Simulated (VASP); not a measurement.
# Sc2Si2O7 in VASP: notebook

Runs on Sc2Si2O7. Level: PBE. Tasks: single point.

Everything below comes from runs of VASP 6.6.1. Logs are shortened: lines on timing, memory, paths and dates and some standing lists are left out, and cuts for length are marked.

### 1 The cell of the first run

The cell holds a disordered packing, 11 atoms: a = 4.495 Å, b = 5.509 Å, c = 5.317 Å, α = 77.48°, β = 79.06°, γ = 94.20°.

### 2 Single point, PBE

Contents of INCAR:

```
SYSTEM = Sc2Si2O7
ALGO = Normal
EDIFF = 1E-6
ENCUT = 520
GGA = PE
GGA_COMPAT = .FALSE.
ISIF = 2
ISMEAR = 0
LASPH = .TRUE.
LCHARG = .TRUE.
LELF = .TRUE.
LREAL = .FALSE.
LVHAR = .TRUE.
LWAVE = .FALSE.
NBANDS = 47
NELM = 120
PREC = Accurate
SIGMA = 0.1
```

Contents of KPOINTS:

```
k-points
0
G
  3 3 3
  0 0 0
```

Contents of POSCAR:

```
Sc2Si2O7
1.0
    4.4628720000     -0.5324410000      0.0887130000
    0.2196230000      5.4127760000      1.0029180000
    0.9326480000      0.1661270000      5.2319670000
O Sc Si
7 2 2
Direct
    0.5374737653      0.8481984780      0.1805648944
    0.3041456459      0.0471719368      0.7692397033
    0.3555937149      0.8068748864      0.4781862859
    0.5079690457      0.3042277962      0.9597755508
    1.1039549296      0.5463617266      0.1536247909
    0.7936082771      0.7901352160      0.8018362498
    0.9338578044      0.4104136620      0.6027374453
    0.4896412030      0.4518137314      0.4270499673
    0.0472282415      0.0797416205      0.1706027455
    0.3770167233      0.6991151706      0.9364603268
    0.7686175160      0.1346100080      0.6985057120
```

Potentials or basis: VASP PAW PBE potentials, release 64 (O, Sc_sv, Si).

The run is started by

```
$ cat potpaw_PBE.64/O/POTCAR potpaw_PBE.64/Sc_sv/POTCAR potpaw_PBE.64/Si/POTCAR > POTCAR
$ mpirun -np 1 vasp_std > vasp.out
```

OUTCAR:

```text
SYSTEM = Sc2Si2O7
   EDIFF = 1E-6
   ENCUT = 520
   GGA = PE
   ISIF = 2
   ISMEAR = 0
   LASPH = .TRUE.
   LREAL = .FALSE.
   NELM = 120
   PREC = Accurate

 ion  position               nearest neighbor table
   1  0.537  0.848  0.181-   3 1.60  10 1.90   8 2.26   9 2.53   9 2.63
   2  0.304  0.047  0.769-  10 2.01  11 2.05   9 2.28   8 2.52
   3  0.356  0.807  0.478-   1 1.60   8 2.15  10 2.40   9 2.64
   4  0.508  0.304  0.960-  11 2.07  10 2.28   9 2.28
   5  0.104  0.546  0.154-  10 1.56   8 2.48   9 2.54
   6  0.794  0.790  0.802-  10 1.86  11 1.88
   7  0.934  0.410  0.603-  11 1.57   8 2.37   8 2.47
   8  0.490  0.452  0.427-   3 2.15   1 2.26   7 2.37   7 2.47   5 2.48   2 2.52  11 2.57  10 2.82
                            10 3.26   9 3.41
   9  0.047  0.080  0.171-   2 2.28   4 2.28   1 2.53   5 2.54   1 2.63   3 2.64  11 2.94  11 2.98
                            10 3.01   8 3.41
  10  0.377  0.699  0.936-   5 1.56   6 1.86   1 1.90   2 2.01   4 2.28   3 2.40  11 2.77   8 2.82
                             9 3.01   8 3.26
  11  0.769  0.135  0.699-   7 1.57   6 1.88   2 2.05   4 2.07   8 2.57  10 2.77   9 2.94   9 2.98

  LATTYP: Found a triclinic cell.
 ALAT       =     4.4953965235
 B/A-ratio  =     1.9750592380
 C/A-ratio  =     1.3963671306
 COS(alpha) =     0.0018268476
 COS(beta)  =     0.5553289198
 COS(gamma) =     0.6654304101

  Lattice vectors:

 A1 = (   4.4628720000,  -0.5324410000,   0.0887130000)
 A2 = (   5.1758970000,  -5.7790900000,   4.3177620000)
 A3 = (   3.5302240000,  -0.6985680000,  -5.1432540000)

Analysis of symmetry for initial positions (statically):
=====================================================================
 Subroutine PRICEL returns:
 Original cell was already a primitive cell.

 Routine SETGRP: Setting up the symmetry group for a
 triclinic supercell.

 Subroutine GETGRP returns: Found  1 space group operations
 (whereof  1 operations were pure point group operations)
 out of a pool of  2 trial point group operations.

The static configuration has the point symmetry C_1 .

Analysis of symmetry for dynamics (positions and initial velocities):
=====================================================================
 Subroutine PRICEL returns:
 Original cell was already a primitive cell.

 Routine SETGRP: Setting up the symmetry group for a
 triclinic supercell.

 Subroutine GETGRP returns: Found  1 space group operations
 (whereof  1 operations were pure point group operations)
 out of a pool of  2 trial point group operations.

The dynamic configuration has the point symmetry C_1 .

 Subroutine INISYM returns: Found  1 space group operations
 (whereof  1 operations are pure point group operations),
 and found     1 'primitive' translations

----------------------------------------------------------------------------------------

                                     Primitive cell

  volume of cell :     125.3118

  direct lattice vectors                    reciprocal lattice vectors
     4.462872000 -0.532441000  0.088713000     0.224662513 -0.001705274 -0.039994089
     0.219623000  5.412776000  1.002918000     0.022347875  0.185671816 -0.009879229
     0.932648000  0.166127000  5.231967000    -0.008093241 -0.035562596  0.193704596

  length of vectors
     4.495396523  5.509285144  5.317039511     0.228200964  0.187272662  0.197108268

  position of ions in fractional coordinates (direct lattice)
     0.537473765  0.848198478  0.180564894
     0.304145646  0.047171937  0.769239703
     0.355593715  0.806874886  0.478186286
     0.507969046  0.304227796  0.959775551
     0.103954930  0.546361727  0.153624791
     0.793608277  0.790135216  0.801836250
     0.933857804  0.410413662  0.602737445
     0.489641203  0.451813731  0.427049967
     0.047228242  0.079741621  0.170602745
     0.377016723  0.699115171  0.936460327
     0.768617516  0.134610008  0.698505712

  ion indices of the primitive-cell ions
   primitive index   ion index
                 1           1
                 2           2
                 3           3
                 4           4
                 5           5
                 6           6
                 7           7
                 8           8
                 9           9
                10          10
                11          11

----------------------------------------------------------------------------------------

 KPOINTS: k-points

Automatic generation of k-mesh.
 Grid dimensions read from file:
 generate k-points for:    3    3    3

 Generating k-lattice:

  Cartesian coordinates                     Fractional coordinates (reciprocal lattice)
     0.074887504 -0.000568425 -0.013331363     0.333333333 -0.000000000  0.000000000
     0.007449292  0.061890605 -0.003293076     0.000000000  0.333333333 -0.000000000
    -0.002697747 -0.011854199  0.064568199    -0.000000000  0.000000000  0.333333333

  Length of vectors
     0.076066988  0.062424221  0.065702756

  Shift w.r.t. Gamma in fractional coordinates (k-lattice)
     0.000000000  0.000000000  0.000000000

 Subroutine IBZKPT returns following result:
 ===========================================

 Found     14 irreducible k-points:

 Following reciprocal coordinates:
            Coordinates               Weight
  0.000000  0.000000  0.000000      1.000000
  0.333333 -0.000000  0.000000      2.000000
 -0.000000  0.333333  0.000000      2.000000
  0.333333  0.333333  0.000000      2.000000
 -0.333333  0.333333  0.000000      2.000000
 -0.000000 -0.000000  0.333333      2.000000
  0.333333  0.000000  0.333333      2.000000
 -0.333333  0.000000  0.333333      2.000000
 -0.000000  0.333333  0.333333      2.000000
  0.333333  0.333333  0.333333      2.000000
 -0.333333  0.333333  0.333333      2.000000
 -0.000000 -0.333333  0.333333      2.000000
  0.333333 -0.333333  0.333333      2.000000
 -0.333333 -0.333333  0.333333      2.000000
   k-points           NKPTS =     14   k-points in BZ     NKDIM =     14   number of bands    NBANDS=     47
   number of dos      NEDOS =    301   number of ions     NIONS =     11
   total plane-waves  NPLWV =  60480
   dimension x,y,z NGX =    36 NGY =   42 NGZ =   40
   dimension x,y,z NGXF=    72 NGYF=   84 NGZF=   80
   ions per type =               7   2   2
   NGX,Y,Z   is equivalent  to a cutoff of  13.31, 12.67, 12.51 a.u.
   NGXF,Y,Z  is equivalent  to a cutoff of  26.63, 25.35, 25.01 a.u.
 SYSTEM =  Sc2Si2O7
   PREC   = accura    normal or accurate (medium, high low for compatibility)
   ISTART =      0    job   : 0-new  1-cont  2-samecut
   ICHARG =      2    charge: 1-file 2-atom 10-const
   ISPIN  =      1    spin polarized calculation?
   LNONCOLLINEAR =      F non collinear calculations
   LSORBIT =      F    spin-orbit coupling
   LASPH  =      T    aspherical Exc in radial PAW
   ENCUT  =  520.0 eV  38.22 Ry    6.18 a.u.   8.36 10.24  9.89*2*pi/ulx,y,z
   NELM   =    120;   NELMIN=  2; NELMDL= -5     # of ELM steps
   EDIFF  = 0.1E-05   stopping-criterion for ELM
   LREAL  =      F    real-space projection
   EDIFFG = 0.1E-04   stopping-criterion for IOM
   NSW    =      0    number of steps for IOM
   IBRION =     -1    ionic relax: 0-MD 1-quasi-New 2-CG
   NFREE  =      0    steps in history (QN), initial steepest desc. (CG)
   ISIF   =      2    stress and relaxation
   ISYM   =      2    0-nonsym 1-usesym 2-fastsym
   POTIM  = 0.5000    time-step for ionic-motion
   TEBEG  =    0.0;   TEEND  =   0.0 temperature during run
   PSTRESS=    0.0 pullay stress
   NELECT =      72.0000    total number of electrons
   NUPDOWN=      -1.0000    fix difference up-down
   EMIN   =  10.00;   EMAX   =-10.00  energy-range for DOS
   EFERMI =   0.00;   METHOD = LEGACY
   ISMEAR =     0;   SIGMA  =   0.10  broadening in eV -4-tet -1-fermi 0-gaus
   EFERMI_NEDOS =   21; number of points for ismear=-14 and -15
   IALGO  =     38    algorithm
   IMIX   =      4    mixing-type and parameters
     AMIX     =   0.40;   BMIX     =  1.00
     AMIX_MAG =   1.60;   BMIX_MAG =  1.00
  volume/ion in A,a.u.               =      11.39        76.88
  Fermi-wavevector in a.u.,A,eV,Ry     =   1.360990  2.571899 25.202001  1.852295
  Thomas-Fermi vector in A             =   2.487605
   LORBIT       =      0    0 simple, 1 ext, 2 COOP (PROOUT), +10 PAW based schemes
   GGA     = PE    functional components
   LHFCALC =     F    Hartree Fock is set to
   AEXX    =    0.0000 exact exchange contribution
   IVDW    =     0    specifies the selected vdW correction
   LEPSILON=     F    determine dielectric tensor
   LRPA    =     F    only Hartree local field effects (RPA)
 non-spin polarized calculation
 Gauss-broadening in eV      SIGMA  =   0.10
  energy-cutoff  :      520.00
  volume of cell :      125.31
 maximum number of plane-waves:      3385
 NGX is ok and might be reduce to    36

 number of electron      72.0000004 magnetization

 Free energy of the ion-electron system (eV)
  ---------------------------------------------------
  ext. energy  EPLUGINS =         0.00000000
  ---------------------------------------------------
  free energy    TOTEN  =       -73.09321076 eV

  energy without entropy =      -73.08246250  energy(sigma->0) =      -73.08783663

 E-fermi :   5.9678     XC(G=0): -10.8496

 val. band max:        5.9105232763   @ k =   0.3333   0.3333   0.0000
 cond. band min:       6.0415103967   @ k =  -0.3333   0.0000   0.3333
 fundamental gap:      0.1309871204
 Fermi energy:         5.9678384029

 k-point     1 :       0.0000    0.0000    0.0000
  band No.  band energies     occupation
      1     -45.3221      2.00000
      2     -45.0244      2.00000
      3     -24.0614      2.00000
      4     -23.9390      2.00000
      5     -23.7450      2.00000
      6     -23.7164      2.00000
[... 39 lines left out ...]
     46       8.3509      0.00000
     47       8.5456      0.00000

 k-point     2 :       0.3333   -0.0000    0.0000
  band No.  band energies     occupation
      1     -45.3218      2.00000
      2     -45.0242      2.00000
      3     -24.0640      2.00000
      4     -23.9394      2.00000
      5     -23.7425      2.00000
      6     -23.7210      2.00000
[... 39 lines left out ...]
     46       8.3685      0.00000
     47       8.6428      0.00000

 k-point     3 :      -0.0000    0.3333    0.0000
  band No.  band energies     occupation
      1     -45.3220      2.00000
      2     -45.0244      2.00000
      3     -24.0621      2.00000
      4     -23.9392      2.00000
      5     -23.7435      2.00000
      6     -23.7147      2.00000
[... 39 lines left out ...]
     46       8.2609      0.00000
     47       8.5857      0.00000

 k-point     4 :       0.3333    0.3333    0.0000
  band No.  band energies     occupation
      1     -45.3218      2.00000
      2     -45.0242      2.00000
      3     -24.0658      2.00000
      4     -23.9412      2.00000
      5     -23.7473      2.00000
      6     -23.7239      2.00000
[... 439 lines left out ...]
     46       8.3094      0.00000
     47       8.6678      0.00000

 k-point    13 :       0.3333   -0.3333    0.3333
  band No.  band energies     occupation
      1     -45.3218      2.00000
      2     -45.0242      2.00000
      3     -24.0656      2.00000
      4     -23.9440      2.00000
      5     -23.7511      2.00000
      6     -23.7208      2.00000
[... 39 lines left out ...]
     46       8.3918      0.00000
     47       8.7628      0.00000

 k-point    14 :      -0.3333   -0.3333    0.3333
  band No.  band energies     occupation
      1     -45.3218      2.00000
      2     -45.0242      2.00000
      3     -24.0660      2.00000
      4     -23.9424      2.00000
      5     -23.7564      2.00000
      6     -23.7202      2.00000
[... 39 lines left out ...]
     46       8.3697      0.00000
     47       8.9404      0.00000

------------------------ aborting loop because EDIFF is reached ----------------------------------------

  FORCE on cell =-STRESS in cart. coord.  units (eV):
  Direction    XX          YY          ZZ          XY          YZ          ZX
  --------------------------------------------------------------------------------------
  -------------------------------------------------------------------------------------
  Total       -7.7750844     -8.2606937      8.7538523      7.7762640      2.9903889      1.3243839
  in kB      -99.4085830   -105.6173565    111.9226509     99.4236647     38.2337100     16.9329520
  external PRESSURE =     -31.0344296 kB  Pullay stress =       0.0000000 kB

 VOLUME and BASIS-vectors are now :
 -----------------------------------------------------------------------------
  energy-cutoff  :      520.00
  volume of cell :      125.31
      direct lattice vectors                 reciprocal lattice vectors
     4.462872000 -0.532441000  0.088713000     0.224662513 -0.001705274 -0.039994089
     0.219623000  5.412776000  1.002918000     0.022347875  0.185671816 -0.009879229
     0.932648000  0.166127000  5.231967000    -0.008093241 -0.035562596  0.193704596

 POSITION                                       TOTAL-FORCE (eV/Angst)
 -----------------------------------------------------------------------------------
      2.75336      4.33493      1.84306         1.002215     -1.164276      0.445539
      2.08515      0.22118      4.09893        -0.572295     -2.386638      0.642637
      2.21016      4.25754      3.34263        -0.653593     -0.467326     -0.766967
      3.22895      1.53570      5.37169         0.102688      1.472991      2.666168
      0.72721      2.92751      1.36094        -1.573676     -0.988907      0.221928
      4.46314      3.98748      5.05803        -2.450599      2.537218     -0.184893
      4.81997      1.82438      3.64796         2.379685      0.599905      0.009993
      2.68272      2.25581      2.73088        -1.232741      1.096124      0.145661
      0.38740      0.43482      0.97675         1.494605      0.385839     -0.414837
      2.70951      3.73899      5.63413         3.753645      2.108453     -3.116249
      4.11126      0.43541      3.85775        -2.249933     -3.193382      0.351020
 -----------------------------------------------------------------------------------
    total drift:                               -0.000354     -0.000276      0.000133

  FREE ENERGIE OF THE ION-ELECTRON SYSTEM (eV)
  ---------------------------------------------------
  free  energy   TOTEN  =       -73.0932107648 eV

  energy  without entropy=      -73.0824624988  energy(sigma->0) =      -73.08783663
```

Run time: 2.3 min. Hardware: 1 thread of Intel Xeon 8481C, shared host; peak memory 0.26 GiB.

Results:

```yaml
Free_energy: -73.0932 eV
Pressure: -3.1 GPa
Largest_force: 5.315 eV/Å
Band_gap_on_the_k_mesh: 0.13 eV (least direct gap 0.33 eV)
```

Forces on the atoms (eV/Å):
```
O    1.002 -1.164  0.446
O   -0.572 -2.387  0.643
O   -0.654 -0.467 -0.767
O    0.103  1.473  2.666
O   -1.574 -0.989  0.222
O   -2.451  2.537 -0.185
O    2.380  0.600  0.010
Sc  -1.233  1.096  0.146
Sc   1.495  0.386 -0.415
Si   3.754  2.108 -3.116
Si  -2.250 -3.193  0.351
```

Levels at points of the mesh, in eV from the valence-band top:
| k point | band 34 | band 35 | band 36 | band 37 | band 38 | band 39 |
| --- | --- | --- | --- | --- | --- | --- |
| (0.00, 0.00, 0.00) | -2.31 | -1.81 | -0.75 | 0.21 | 0.40 | 0.90 |

Caveat: the k points lie up to 0.48 Å⁻¹ apart; semilocal functionals underestimate gaps, and a narrow one can read as zero.

[end of part 1 of 2]
